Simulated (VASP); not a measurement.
Input of a VASP 6.6.1 run:

INCAR

```
PREC = Accurate
ENCUT = 520
EDIFF = 1E-6
ISMEAR = 0
SIGMA = 0.05
LREAL = Auto
LASPH = T
NELM = 60
ALGO = Normal
ISIF = 2
LWAVE = F
LCHARG = F
GGA = PE
NELECT = 88.0
NBANDS = 59
```

KPOINTS

```
regular mesh
0
Gamma
  4 4 2
```

POSCAR

```
Si6O11
1.0
   -2.5103274377      4.3480146658      0.0000000000
    0.0000000000      0.0000000000      5.5092660079
    7.5309823132      4.3480146658      0.0000000000
Si O
6 11
Direct
    0.7617495765      0.3333333333      0.2382504235
    0.2617495765      0.3333333333      0.7382504235
    0.9765008470      0.6666666667      0.5000000000
    0.4765008470      0.6666666667      0.0000000000
    0.2617495765      0.0000000000      0.2617495765
    0.7617495765      0.0000000000      0.7617495765
    0.0486521033      0.2055717715      0.2072260374
    0.5486521033      0.2055717715      0.7072260374
    0.7865130045      0.5389051049      0.3720609296
    0.2865130045      0.5389051049      0.8720609296
    0.6648348922      0.8722384382      0.9207130329
    0.2865130045      0.7944282285      0.1279390704
    0.7865130045      0.7944282285      0.6279390704
    0.6648348922      0.4610948951      0.0792869671
    0.1648348922      0.4610948951      0.5792869671
    0.0489923466     -0.1075908815      0.4106136804
    0.0486521033      0.1277615618      0.7927739626
```

Potentials or basis: VASP PAW PBE potentials, release 64 (Si, O).

The run is started by

```sh
$ cat potpaw_PBE.64/Si/POTCAR potpaw_PBE.64/O/POTCAR > POTCAR
$ mpirun -np 1 vasp_std > vasp.out
```

(1) Predict the largest force.

Answers

(1) 8.525 eV/Å.

Caveat: the k points lie up to 0.36 Å⁻¹ apart; the cell carries a net charge on a neutralising background, which shifts energy and pressure; the cell differs from its parent crystal (atoms taken out, atom 16 moved 1.125 of the way to it and -0.500 Å across, host rigid).

Timing: the PBE single point behind this (17 atoms in its input) took 15 min on one MPI rank of Intel Xeon 8259CL. The machine was shared with other jobs.
